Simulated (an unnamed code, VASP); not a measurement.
# Si: VASP beside the unnamed code

File INCAR:

```
SYSTEM = Si
ALGO     = Normal         ! electronic algorithm
EDIFF    = 1E-7           ! SCF threshold, eV
ENCUT    = 520            ! plane-wave cutoff, eV
GGA      = CA             ! functional
ISIF     = 2              ! what is computed and relaxed
ISMEAR   = 0              ! smearing method
LASPH    = .True.         ! aspherical terms in the spheres
LCHARG   = .True.         ! write CHGCAR
LELF     = .True.         ! ELF
LREAL    = .False.        ! projectors in reciprocal space
LVHAR    = .True.       
LWAVE    = .False.        ! write WAVECAR
NBANDS   = 16             ! bands
NELM     = 60             ! most SCF steps
PREC     = Accurate       ! precision mode
SIGMA    = 0.05           ! smearing width, eV
```

KPOINTS

```
k-points
0
Gamma
  10 10 6
  0 0 0
```

Contents of POSCAR:

```
Si
1.0
    0.0000000000     -2.7007989451     -2.7007989451
    0.0000000000      2.7007989451     -2.7007989451
    5.5274551210      0.0000000000      0.0000000000
Si
4
Direct
    0.5000000000      0.5000000000     -0.0061093033
    0.0000000000      0.0000000000      0.5061093033
    0.0000000000      0.5000000000      0.2500000000
    0.5000000000      0.0000000000      0.7500000000
```

Input for the unnamed code:

```yaml
crystal:
  lattice:
    - [0.0, -2.7007989451, -2.7007989451]
    - [0.0, 2.7007989451, -2.7007989451]
    - [5.527455121, 0.0, 0.0]
  atoms:
    - { symbol: Si, position: [0.5, 0.5, -0.0061093033] }
    - { symbol: Si, position: [0.0, 0.0, 0.5061093033] }
    - { symbol: Si, position: [0.0, 0.5, 0.25] }
    - { symbol: Si, position: [0.5, 0.0, 0.75] }
basis:
  ecutwfc: 420
kpoints:
  mp_grid: { grid: [10, 10, 6] }
hamiltonian:
  xc: lda
  pseudopotentials: { kind: paw, paw: { folder: soft_1 } }
scf:
  occupations: { method: gaussian, width: 0.05 }
output:
  forces: true
  stress: true
  eigenvalues: true
```

Change from the starting cell: mode 6 frozen in at -0.033 Å, normal strain along x +0.0233.

Alike in both runs: task single point; functional LDA; k mesh 10 × 10 × 6; occupations gaussian, width 0.05 eV; no spin polarisation.

|  | VASP | unnamed code |
| --- | --- | --- |
| version | VASP 6.6.1 | unnamed code |
| potentials or method | VASP PAW LDA potentials, release 64 (Si), cutoff 520 eV | scalar-relativistic, plane waves, PAW |
| valence electrons in the cell | 16 | 16 |

```tsv
	VASP	unnamed code	unnamed code less VASP
gap on the k mesh at the Fermi level (eV)	0.34	0.34	+0.003
least direct gap on the mesh (eV)	0.67	0.68	+0.003
pressure (GPa)	-2.0	-2.1	-0.05
traceless stress, the component that is largest in VASP (GPa)	-1.61	-1.61	0.000
rms of the force components (eV/Å)	0.229	0.229	-0.0001
```

LDA's correlation is that of Perdew and Zunger in VASP and of Perdew and Wang (1992) in the unnamed code. Atom by atom the forces differ by 0.000 eV/Å (rms over components).

Cost of the runs:

|  | VASP | unnamed code |
| --- | --- | --- |
| wall time | not given | 18 s |
| run on | 1 core | 1 thread |
| processor | AMD EPYC 9R45 (Zen 5) | Arm Neoverse N1 |
| launch command | `mpirun -np 1 vasp_std > vasp.out` | `dft run input.yaml --threads 1 --pin off --max-ram 2048MiB --backend cpu --events-out ev --progress --plain --runs-dir out` |

Each run was timed once on a shared host, so it is rough. A time includes anything else that the run computed. The unnamed code was a development build. These times show the scale of the cost.
